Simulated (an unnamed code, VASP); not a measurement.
## GePt in VASP and in the unnamed code

```
CELL_PARAMETERS angstrom
5.82714 0.00000 0.00000
0.00000 3.74452 0.00000
0.00000 0.00000 6.19055
ATOMIC_POSITIONS crystal
Ge 0.81323 0.75000 0.58749
Ge 0.18677 0.25000 0.41251
Ge 0.68677 0.25000 0.08749
Ge 0.31323 0.75000 0.91251
Pt 0.00178 0.75000 0.19301
Pt 0.99822 0.25000 0.80699
Pt 0.49822 0.25000 0.69301
Pt 0.50178 0.75000 0.30699
```

Alike in both runs: functional PBE; k mesh 6 × 10 × 6; occupations gaussian, width 0.1 eV; no spin polarisation.

The unnamed code relaxed the structure, and its values are those at the end. VASP's run is a single point on that final structure, the one shown.

```csv
,VASP,unnamed code
version,VASP 6.6.1,unnamed code
potentials or method,"VASP PAW PBE potentials, release 64 (Ge_d, Pt)","scalar-relativistic, plane waves, PAW"
plane-wave cutoff (eV),520,420
valence electrons in the cell,96,128
```

```tsv
	VASP	unnamed code	unnamed code less VASP
gap on the k mesh at the Fermi level (eV)	none	none	-
pressure (GPa)	0.0	0.0	+0.03
```

A gap of «none» marks a metal or a gap that the smearing closes. With one functional, cell and mesh, what is left measures potentials, basis and numerics. VASP's potentials hold 96 valence electrons a cell and the unnamed code's 128, so a difference there can come from the potentials and not from the codes.

Spin-orbit coupling is off throughout.

Run times:

|  | VASP | unnamed code |
| --- | --- | --- |
| wall time | not given | 57 s |
| run on | 1 core | 8 threads |
| processor | AMD EPYC (Zen 4) | Arm Neoverse V2 |
| launch command | `mpirun -np 1 vasp_std > vasp.out` | `dft run input.yaml --threads 8 --pin off --max-ram 15360MiB --backend cpu --events-out ev --progress --plain --runs-dir out` |

Each run was timed once on a shared host, so it is rough. The unnamed code's time covers its whole relaxation, of 8 steps. The unnamed code was a development build.
